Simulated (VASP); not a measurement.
# Mg2TiN2 (I4/mmm) in VASP: notebook

Runs on Mg2TiN2. Level: PBE. Tasks: single point.

Program: VASP 6.6.1. These are calculated values, not measurements. Logs are shortened: lines on timing, memory, paths and dates and some standing lists are left out, and cuts for length are marked.

## Step 1: The cell of the first run

It takes space group I4/mmm (No. 139, tetragonal). The conventional cell has a = 3.476 Å, b = 3.476 Å, c = 10.330 Å, α = 90.00°, β = 90.00°, γ = 90.00°. Mg (site symmetry -4m2) has 4 N at 2.09 Å and 4 Mg at 2.46 Å within 2.8 Å. Within 3.8 Å of Ti (site symmetry 4/mmm) lie 10 N at 2.84 to 3.75 Å and 8 Mg at 3.11 Å and 4 Ti at 3.48 Å. N (site symmetry 4mm) has 4 Mg at 2.09 Å and 1 N at 2.84 Å and 4 Ti at 2.84 Å within 2.9 Å.

The cell was generated, and may not be a known phase.

## Step 2: Single point, PBE, collinear spin

Contents of INCAR:

```
SYSTEM = Mg2TiN2
PREC = Accurate
ENCUT = 600
EDIFF = 1E-6
ISMEAR = 0
SIGMA = 0.15
LREAL = .False.
LASPH = .True.
NELM = 200
ALGO = Normal
ISIF = 2
LWAVE = .False.
LCHARG = .False.
ISPIN = 2
MAGMOM = 0 0 1 0 0
LORBIT = 11
LMAXMIX = 4
GGA = PE
NBANDS = 25
GGA_COMPAT = .False.
```

Contents of KPOINTS:

```
Automatic mesh
0
Gamma
  4 4 4
  0 0 0
```

Contents of POSCAR:

```
Mg2TiN2
1.0
   -1.7382164633      1.7382164633      5.1651853723
    1.7382164633     -1.7382164633      5.1651853723
    1.7382164633      1.7382164633     -5.1651853723
Mg Ti N
2 1 2
Direct
    0.7500000000      0.2500000000      0.5000000000
    0.2500000000      0.7500000000      0.5000000000
    0.0000000000      0.0000000000      0.0000000000
    0.3627716896      0.3627716896      0.0000000000
    0.6372283104      0.6372283104      0.0000000000
```

Potentials or basis: VASP PAW PBE potentials, release 64 (Mg, Ti_sv, N).

Started as:

```
cat potpaw_PBE.64/Mg/POTCAR potpaw_PBE.64/Ti_sv/POTCAR potpaw_PBE.64/N/POTCAR > POTCAR
mpirun -np 1 vasp_std > vasp.out
```

OUTCAR:

```text
SYSTEM = Mg2TiN2
   PREC = Accurate
   ENCUT = 600
   EDIFF = 1E-6
   ISMEAR = 0
   LREAL = .False.
   LASPH = .True.
   NELM = 200
   ISIF = 2
   ISPIN = 2
   LORBIT = 11
   GGA = PE

 ion  position               nearest neighbor table
   1  0.750  0.250  0.500-   4 2.09   5 2.09   4 2.09   5 2.09   2 2.46   2 2.46   2 2.46   2 2.46
                             3 3.11   3 3.11   3 3.11   3 3.11
   2  0.250  0.750  0.500-   4 2.09   5 2.09   4 2.09   5 2.09   1 2.46   1 2.46   1 2.46   1 2.46
                             3 3.11   3 3.11   3 3.11   3 3.11
   3  0.000  0.000  0.000-   1 3.11   2 3.11   1 3.11   2 3.11   1 3.11   2 3.11   1 3.11   2 3.11

   4  0.363  0.363  0.000-   1 2.09   2 2.09   2 2.09   1 2.09
   5  0.637  0.637  0.000-   2 2.09   1 2.09   1 2.09   2 2.09

  LATTYP: Found a body centered tetragonal cell.
 ALAT       =     3.4764329266
 C/A-ratio  =     2.9715432349

  Lattice vectors:

 A1 = (  -1.7382164633,   1.7382164633,   5.1651853723)
 A2 = (   1.7382164633,  -1.7382164633,   5.1651853723)
 A3 = (   1.7382164633,   1.7382164633,  -5.1651853723)

Analysis of symmetry for initial positions (statically):
=====================================================================
 Subroutine PRICEL returns:
 Original cell was already a primitive cell.

 Routine SETGRP: Setting up the symmetry group for a
 body centered tetragonal supercell.

 Subroutine GETGRP returns: Found 16 space group operations
 (whereof 16 operations were pure point group operations)
 out of a pool of 16 trial point group operations.

The static configuration has the point symmetry D_4h.

Analysis of symmetry for dynamics (positions and initial velocities):
=====================================================================
 Subroutine PRICEL returns:
 Original cell was already a primitive cell.

 Routine SETGRP: Setting up the symmetry group for a
 body centered tetragonal supercell.

 Subroutine GETGRP returns: Found 16 space group operations
 (whereof 16 operations were pure point group operations)
 out of a pool of 16 trial point group operations.

The dynamic configuration has the point symmetry D_4h.

Analysis of structural, dynamic, and magnetic symmetry:
=====================================================================
 Subroutine PRICEL returns:
 Original cell was already a primitive cell.

 Routine SETGRP: Setting up the symmetry group for a
 body centered tetragonal supercell.

 Subroutine GETGRP returns: Found 16 space group operations
 (whereof 16 operations were pure point group operations)
 out of a pool of 16 trial point group operations.
[... 128 lines left out ...]
  energy-cutoff  :      600.00
  volume of cell :       62.42
 maximum number of plane-waves:      2095
 NGX is ok and might be reduce to    48

 number of electron      26.0000002 magnetization      -0.0062753

 number of electron      26.0000002 magnetization       0.0042329

 Free energy of the ion-electron system (eV)
  ---------------------------------------------------
  ext. energy  EPLUGINS =         0.00000000
  ---------------------------------------------------
  free energy    TOTEN  =       -26.76575173 eV

  energy without entropy =      -26.73733940  energy(sigma->0) =      -26.75154557

 E-fermi :   5.9973     XC(G=0): -10.7096

 val. band max:        5.9661410028   @ k =   0.2500   0.2500  -0.0000
 cond. band min:       6.1141068664   @ k =  -0.2500   0.5000   0.2500
 fundamental gap:      0.1479658636
 Fermi energy:         5.9973468856

 spin component 1

 k-point     1 :       0.0000    0.0000    0.0000
  band No.  band energies     occupation
      1     -51.9656      1.00000
      2     -28.2521      1.00000
      3     -28.2521      1.00000
      4     -28.0477      1.00000
      5      -9.0244      1.00000
      6      -7.5459      1.00000
[... 353 lines left out ...]
     24      15.1800      0.00000
     25      16.6358      0.00000
 Fermi energy:         5.9973468856

 spin component 2

 k-point     1 :       0.0000    0.0000    0.0000
  band No.  band energies     occupation
      1     -51.9626      1.00000
      2     -28.2498      1.00000
      3     -28.2498      1.00000
      4     -28.0432      1.00000
      5      -9.0243      1.00000
      6      -7.5458      1.00000
[... 353 lines left out ...]
     24      15.1800      0.00000
     25      16.6362      0.00000

------------------------ aborting loop because EDIFF is reached ----------------------------------------

  FORCE on cell =-STRESS in cart. coord.  units (eV):
  Direction    XX          YY          ZZ          XY          YZ          ZX
  --------------------------------------------------------------------------------------
  -------------------------------------------------------------------------------------
  Total       -1.8310479     -1.8310479     -0.4660697      0.0000000      0.0000000     -0.0000000
  in kB      -46.9955432    -46.9955432    -11.9621123      0.0000000      0.0000000     -0.0000000
  external PRESSURE =     -35.3177329 kB  Pullay stress =       0.0000000 kB

 VOLUME and BASIS-vectors are now :
 -----------------------------------------------------------------------------
  energy-cutoff  :      600.00
  volume of cell :       62.42
      direct lattice vectors                 reciprocal lattice vectors
    -1.738216463  1.738216463  5.165185372     0.000000000  0.287651170  0.096801947
     1.738216463 -1.738216463  5.165185372     0.287651170  0.000000000  0.096801947
     1.738216463  1.738216463 -5.165185372     0.287651170  0.287651170  0.000000000

 POSITION                                       TOTAL-FORCE (eV/Angst)
 -----------------------------------------------------------------------------------
     -0.00000      1.73822      2.58259        -0.000000     -0.000000      0.000000
      1.73822     -0.00000      2.58259        -0.000000     -0.000000     -0.000000
      0.00000      0.00000      0.00000        -0.000000     -0.000000      0.000000
      0.00000      0.00000      3.74757         0.000000      0.000000      0.338903
      0.00000      0.00000      6.58280         0.000000      0.000000     -0.338903
 -----------------------------------------------------------------------------------
    total drift:                               -0.000000     -0.000000      0.000000

  FREE ENERGIE OF THE ION-ELECTRON SYSTEM (eV)
  ---------------------------------------------------
  free  energy   TOTEN  =       -26.7657517324 eV

  energy  without entropy=      -26.7373393992  energy(sigma->0) =      -26.75154557

 total charge

# of ion       s       p       d       tot
------------------------------------------
    1        0.208   0.236   0.088   0.531
    2        0.208   0.236   0.088   0.531
    3        2.108   6.012   1.833   9.953
    4        1.248   2.356   0.000   3.604
    5        1.248   2.356   0.000   3.604
--------------------------------------------------
tot          5.019  11.196   2.009  18.223

 magnetization (x)

# of ion       s       p       d       tot
------------------------------------------
    1       -0.000  -0.000   0.000  -0.000
    2       -0.000  -0.000   0.000  -0.000
    3        0.000   0.000   0.004   0.004
    4       -0.000   0.000   0.000   0.000
    5       -0.000   0.000   0.000   0.000
--------------------------------------------------
tot          0.000   0.000   0.004   0.004
```

stdout:

```text
POSCAR found type information on POSCAR MgTiN
 POSCAR found :  3 types and       5 ions
 scaLAPACK will be used
 LDA part: xc-table for (Slater+PW92), standard interpolation
 POSCAR, INCAR and KPOINTS ok, starting setup
 FFT: planning ... GRIDC
 FFT: planning ... GRID_SOFT
 FFT: planning ... GRID
 WAVECAR not read
 entering main loop
```

Wall time 4.1 min (1 thread of Intel Xeon 8481C, shared host); peak memory 0.43 GiB.

What came out:

```
Free energy                                           : -26.7658 eV
Pressure                                              : -3.5 GPa
Largest force                                         : 0.339 eV/Å
Band gap on the k mesh                                : zero (filled and empty bands overlap)
Net moment                                            : 0.00 μB per cell
Valence electrons inside the program's atomic spheres : Mg 0.53; Ti 9.95; N 3.60
```

Forces on the atoms (eV/Å):
```
Mg   0.000  0.000  0.000
Mg   0.000  0.000  0.000
Ti   0.000  0.000  0.000
N    0.000  0.000  0.339
N    0.000  0.000 -0.339
```

Stress tensor (GPa, compression positive):
```
-4.70  0.00  0.00
 0.00 -4.70  0.00
 0.00  0.00 -1.20
```

Caveat: the k points lie up to 0.48 Å⁻¹ apart, too coarse for converged energies and pressures of a metal.

## Step 3: Single point, PBE, collinear spin

Contents of INCAR:

```
SYSTEM = Mg2TiN2
PREC = Accurate ; ENCUT = 600
EDIFF = 1E-6 ; ISMEAR = 0
SIGMA = 0.15 ; LREAL = .FALSE.
LASPH = .TRUE. ; NELM = 200
ALGO = Normal ; ISIF = 2
LWAVE = .FALSE. ; LCHARG = .FALSE.
ISPIN = 2 ; MAGMOM = 0 0 1 0 0
LORBIT = 11 ; LMAXMIX = 4
GGA = PE ; NBANDS = 25
GGA_COMPAT = .FALSE.
```

Contents of KPOINTS:

```
Automatic mesh
0
G
  4 4 4
  0 0 0
```

Contents of POSCAR:

```
Mg2TiN2
1.0
   -1.9852740487      1.9852740487      3.9526661440
    1.9852740487     -1.9852740487      3.9526661440
    1.9852740487      1.9852740487     -3.9526661440
Mg Ti N
2 1 2
Direct
    0.3287357967      0.3287357967      0.0000000000
    0.6712642033      0.6712642033      0.0000000000
    0.0000000000      0.0000000000      0.0000000000
    0.2500000000      0.7500000000      0.5000000000
    0.7500000000      0.2500000000      0.5000000000
```

Potentials or basis: VASP PAW PBE potentials, release 64 (Mg, Ti_sv, N).

Started as:

```
cat potpaw_PBE.64/Mg/POTCAR potpaw_PBE.64/Ti_sv/POTCAR potpaw_PBE.64/N/POTCAR > POTCAR
mpirun -np 1 vasp_std > vasp.out
```

It took 2.4 min on 1 thread of Intel Xeon (Emerald Rapids), shared host; peak memory 0.29 GiB.

It converged, with:

```yaml
Free_energy: -26.6571 eV
Pressure: -0.6 GPa
Largest_force: 0.152 eV/Å
Band_gap_on_the_k_mesh: zero (filled and empty bands overlap)
Net_moment: 0.00 μB per cell
Valence_electrons_inside_the_program's_atomic_spheres: Mg 0.49; Ti 10.01; N 3.62
```

Forces in eV/Å, atoms in the order of the input:
```
Mg   0.000  0.000 -0.152
Mg   0.000  0.000  0.152
Ti   0.000  0.000  0.000
N    0.000  0.000  0.000
N    0.000  0.000  0.000
```

Stress tensor (GPa, compression positive):
```
-0.23  0.00  0.00
 0.00 -0.23  0.00
 0.00  0.00 -1.34
```

Levels at points of the mesh, in eV from the Fermi level:
Spin up:
```
           k point  band 11  band 12  band 13  band 14  band 15  band 16
(0.00, 0.00, 0.00)    -2.34    -0.30    -0.30     0.39     0.55     1.55
(0.50, 0.00, 0.00)    -2.69    -2.40    -0.05     0.00     0.83     1.46
(0.50, 0.50, 0.00)    -1.46    -0.25     0.08     0.75     0.78     1.36
(0.50, 0.50, 0.50)    -0.83    -0.83    -0.71     0.15     0.49     1.11
```
Spin down:
```tsv
k point	band 9	band 10	band 11	band 12	band 13	band 14	band 15	band 16	band 17	band 18
(0.00, 0.00, 0.00)	-3.03	-2.72	-2.34	-0.30	-0.30	0.39	0.55	1.55	1.55	1.93
(0.50, 0.00, 0.00)	-3.07	-2.95	-2.69	-2.40	-0.05	0.00	0.83	1.46	1.47	1.75
(0.50, 0.50, 0.00)	-3.26	-2.64	-1.46	-0.25	0.08	0.75	0.78	1.36	2.00	2.80
(0.50, 0.50, 0.50)	-3.93	-0.89	-0.83	-0.83	-0.71	0.15	0.49	1.11	1.11	3.32
```

Caveat: the k points lie up to 0.44 Å⁻¹ apart.

The gap in the log of VASP goes by the Fermi energy; the results here count the filled bands.